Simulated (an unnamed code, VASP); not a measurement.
# Ta3Cu in VASP and in the unnamed code

```
CELL_PARAMETERS angstrom
-2.00984 2.00984 4.20442
2.00984 -2.00984 4.20442
2.00984 2.00984 -4.20442
ATOMIC_POSITIONS crystal
Ta 0.75000 0.25000 0.50000
Ta 0.25000 0.75000 0.50000
Ta 0.50000 0.50000 0.00000
Cu 0.00000 0.00000 0.00000
```

Alike in both runs: functional PBE; k mesh 16 × 16 × 16; occupations gaussian, width 0.1 eV; no spin polarisation.

The unnamed code relaxed the structure, and its values are those at the end. VASP's run is a single point on that final structure, the one shown.

|  | VASP | unnamed code |
| --- | --- | --- |
| version | VASP 6.6.1 | unnamed code |
| potentials or method | VASP PAW PBE potentials, release 64 (Ta_pv, Cu) | scalar-relativistic, plane waves, PAW |
| plane-wave cutoff (eV) | 520 | 420 |
| valence electrons in the cell | 44 | 58 |

|  | VASP | unnamed code | unnamed code less VASP |
| --- | --- | --- | --- |
| gap on the k mesh at the Fermi level (eV) | none | none | - |
| pressure (GPa) | 0.0 | 0.0 | -0.05 |

A gap of «none» marks a metal or a gap that the smearing closes. VASP's potentials hold 44 valence electrons a cell and the unnamed code's 58, so a difference there can come from the potentials and not from the codes.

Neither program's run includes spin-orbit coupling.

How long it took:

- unnamed code: 63 s of wall time on 1 thread of an AMD EPYC 9R45 (Zen 5), started by `dft run input.yaml --threads 1 --pin off --max-ram 2560MiB --backend cpu --events-out ev --progress --plain --runs-dir out`.

Each time is that of a single run on a shared host, so it is rough. The unnamed code's time covers its whole relaxation, of 5 steps. The unnamed code was a development build.
